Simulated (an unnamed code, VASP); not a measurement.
# One calculation of TiC, two programs

The input INCAR:

```
  PREC = Accurate
  ENCUT = 520
  EDIFF = 1E-6
  ISMEAR = -1
  SIGMA = 0.03
  LREAL = F
  LASPH = T
  NELM = 80
  ALGO = Normal
  ISIF = 2
  LWAVE = F
  LCHARG = T
  GGA = PS
  LELF = T
  LVHAR = T
  NBANDS = 15
```

The input KPOINTS:

```
regular mesh
0
Gamma
  14 14 14
```

File POSCAR:

```
TiC
1.0
    0.0000000000      2.2072800000      2.1640000000
    2.2072800000      0.0000000000      2.1640000000
    2.2072800000      2.2072800000      0.0000000000
Ti C
1 1
Direct
    0.0000000000      0.0000000000      0.0000000000
    0.5000000000      0.5000000000      0.5000000000
```

Input for the unnamed code:

```yaml
crystal:
  lattice:
    - [0.0, 2.20728, 2.164]
    - [2.20728, 0.0, 2.164]
    - [2.20728, 2.20728, 0.0]
  atoms:
    - { symbol: Ti, position: [0.0, 0.0, 0.0] }
    - { symbol: C, position: [0.5, 0.5, 0.5] }
kpoints:
  mp_grid: { grid: [14, 14, 14] }
  band_path:
    path:
      - [0.0, 0.0, 0.0]
      - [0.0, 0.5, 0.5]
      - [0.25, 0.75, 0.5]
      - [0.0, 0.5, 0.0]
      - [0.0, 0.0, 0.0]
      - [0.5, 0.5, 0.0]
      - [0.38005, 0.61995, 0.0]
      - [-0.38005, 0.38005, 0.0]
      - [0.0, 0.0, 0.0]
    npoints: 5
scf:
  occupations: { method: fermi_dirac, width: 0.03 }
hamiltonian:
  xc: pbesol
  pseudopotentials: { kind: all_electron, lapw: { basis_error: 0.00025 } }
output:
  forces: true
  stress: true
  eigenvalues: true
```

Change from the starting cell: equal xx and yy strain of +2 %.

Alike in both runs: task single point; functional PBEsol; k mesh 14 × 14 × 14; occupations fermi-dirac, width 0.03 eV; no spin polarisation.

|  | VASP | unnamed code |
| --- | --- | --- |
| version | VASP 6.6.1 | unnamed code |
| potentials or method | VASP PAW PBE potentials, release 64 (Ti_sv, C), cutoff 520 eV | all-electron LAPW, scalar-relativistic |

|  | VASP | unnamed code | unnamed code less VASP |
| --- | --- | --- | --- |
| pressure (GPa) | -14.6 | -14.9 | -0.27 |
| traceless stress, the component that is largest in VASP (GPa) | 4.29 | 4.26 | -0.033 |

VASP's potentials were made for PBE, not for PBEsol. The unnamed code ran all-electron here, and VASP with PAW potentials.

Cost of the runs:

|  | unnamed code | VASP |
| --- | --- | --- |
| wall time | 43 s | not given |
| run on | 1 thread | 1 core |
| processor | Arm Neoverse V2 | Intel Xeon Platinum 8259CL (Skylake/Cascade Lake) |
| launch command | `dft run input.yaml --threads 1 --pin off --max-ram 3072MiB --backend cpu --events-out ev --progress --plain --runs-dir out` | `mpirun -np 1 vasp_std > vasp.out` |

Each time is that of a single run on a shared host, so it is rough. A run may also have computed things that aren't shown. The unnamed code was a development build.
